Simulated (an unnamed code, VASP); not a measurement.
## Two plane-wave programs on GaSb3

```
Ga Sb
1.0
     0.00000    3.78501    3.49357
     3.78501    0.00000    3.49357
     3.78501    3.78501    0.00000
Ga Sb
1 3
Direct
  0.00000 0.00000 0.00000
  0.25000 0.25000 0.25000
  0.75000 0.75000 0.75000
  0.50000 0.50000 0.50000
```

Alike in both runs: task single point; functional LDA; k mesh 10 × 10 × 10; occupations gaussian, width 0.15 eV; no spin polarisation.

```csv
,VASP,unnamed code
version,VASP 6.6.1,unnamed code
potentials or method,"VASP PAW LDA potentials, release 64 (Ga_d, Sb), cutoff 520 eV","scalar-relativistic, plane waves, PAW"
valence electrons in the cell,28,58
```

The unnamed code gave:

| Quantity | Value |
| --- | --- |
| gap on the k mesh at the Fermi level (eV) | none |
| pressure (GPa) | -2.7 |
| traceless stress, the component that is largest in VASP (GPa) | 0.23 |

Estimate VASP's values.

gap on the k mesh at the Fermi level (eV): none; pressure (GPa): -2.7; traceless stress, the component that is largest in VASP (GPa): 0.26.

LDA's correlation is that of Perdew and Zunger in VASP and of Perdew and Wang (1992) in the unnamed code. A gap of «none» marks a metal or a gap that the smearing closes. VASP's potentials hold 28 valence electrons a cell and the unnamed code's 58, so a difference there can come from the potentials and not from the codes.

Spin-orbit coupling is off throughout.

Cost of the runs:

|  | VASP | unnamed code |
| --- | --- | --- |
| wall time | not given | 20 s |
| run on | 1 core | 2 threads |
| processor | AMD EPYC 7R43 (Zen 3) | Arm Neoverse N1 |
| launch command | `mpirun -np 1 vasp_std > vasp.out` | `dft run input.yaml --threads 2 --pin off --max-ram 4096MiB --backend cpu --events-out ev --progress --plain --runs-dir out` |

Each run was timed once on a host shared with other jobs, which can slow it. A run may also have computed things that aren't shown. The unnamed code was a development build. These times show the scale of the cost.
